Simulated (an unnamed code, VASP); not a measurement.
This is a calculation of N for the unnamed code.

Contents of input.yaml:

```yaml
crystal:
  lattice:
    - [4.08406197, 0.0, 0.0]
    - [0.0, 4.08406197, 0.0]
    - [0.0, 0.0, 5.34591325]
  atoms:
    - { symbol: "N", position: [0.4042752, 0.5957248, 0.5] }
    - { symbol: "N", position: [0.0957248, 0.0957248, 0.0] }
    - { symbol: "N", position: [0.5957248, 0.4042752, 0.5] }
    - { symbol: "N", position: [0.9042752, 0.9042752, 0.0] }
hamiltonian:
  xc: { exchange: pbe, correlation: pbe, exx: { coeff: 0.25, omega: 0.3 } }
  pseudopotentials: { kind: paw }
kpoints:
  mp_grid: { grid: [4, 4, 3] }
scf:
  occupations: { method: fermi_dirac, width: 0.05 }
output:
  forces: true
  stress: true
  eigenvalues: true
```

Potentials or basis: unnamed-code PAW.

Launch:

```sh
$ dft run input.yaml --threads 2 --pin off --max-ram 5632MiB --backend cpu --events-out ev --progress --plain --runs-dir out
```

Translate it to VASP 6.6.1. Potentials there: VASP PAW PBE potentials, release 64 (N).

As run (the cutoff follows the program's own potentials):

The input POSCAR:

```
N
1.0
    4.0840619700      0.0000000000      0.0000000000
    0.0000000000      4.0840619700      0.0000000000
    0.0000000000      0.0000000000      5.3459132500
N
4
Direct
    0.4042752000      0.5957248000      0.5000000000
    0.0957248000      0.0957248000      0.0000000000
    0.5957248000      0.4042752000      0.5000000000
    0.9042752000      0.9042752000      0.0000000000
```

File INCAR.step1:

```
ALGO = Normal ; EDIFF = 1E-5
ENCUT = 520 ; GGA = PE
ISIF = 2 ; ISMEAR = -1
LASPH = T ; LREAL = F
LWAVE = T ; NBANDS = 18
NELM = 80 ; PREC = Accurate
SIGMA = 0.05
```

INCAR.step2

```
AEXX = 0.25 ; ALGO = Normal
EDIFF = 1E-6 ; ENCUT = 520
GGA = PE ; HFSCREEN = 0.3
ISIF = 2 ; ISMEAR = -1
ISTART = 1 ; LASPH = T
LCHARG = T ; LELF = T
LHFCALC = T ; LREAL = F
LVHAR = T ; LWAVE = F
NBANDS = 18 ; NELM = 80
PREC = Accurate ; PRECFOCK = Normal
SIGMA = 0.05
```

File KPOINTS:

```
k-points
0
Gamma
  4 4 3
```

Potentials or basis: VASP PAW PBE potentials, release 64 (N).

Command:

```console
$ cat potpaw_PBE.64/N/POTCAR > POTCAR
$ cp INCAR.step1 INCAR
$ mpirun -np 1 vasp_std > vasp.out
$ cp INCAR.step2 INCAR
$ mpirun -np 1 vasp_std > vasp.out
```

Both were run:

|  | VASP | unnamed code | unnamed code less VASP |
| --- | --- | --- | --- |
| gap on the k mesh at the Fermi level (eV) | 8.85 | 8.91 | +0.062 |
| least direct gap on the mesh (eV) | 9.06 | 9.12 | +0.063 |
| pressure (GPa) | -0.5 | -2.9 | -2.36 |
| traceless stress, the component that is largest in VASP (GPa) | 0.78 | 3.36 | +2.584 |
| rms of the force components (eV/Å) | 0.327 | 1.471 | +1.1437 |

VASP's potentials were made for PBE, not for PBE-based screened hybrid. Atom by atom the forces differ by 1.144 eV/Å (rms over components). One of these differences is far larger than is usual between the two programs; its cause wasn't traced.

Noted on VASP's run: the standard files for N, O and F lose accuracy on very short bonds. Noted on the unnamed code's run: odd divisions of the mesh miss points on the zone boundary, where band edges often lie, so the gap on the mesh can be too wide.

Cost of the runs:

- unnamed code: 12 s of wall time on 2 threads of an Intel Xeon 6975P-C (Granite Rapids), started by `dft run input.yaml --threads 2 --pin off --max-ram 5632MiB --backend cpu --events-out ev --progress --plain --runs-dir out`.

Each run was timed once on a shared host, so it is rough. A run may also have computed things that aren't shown. The unnamed code was a development build.
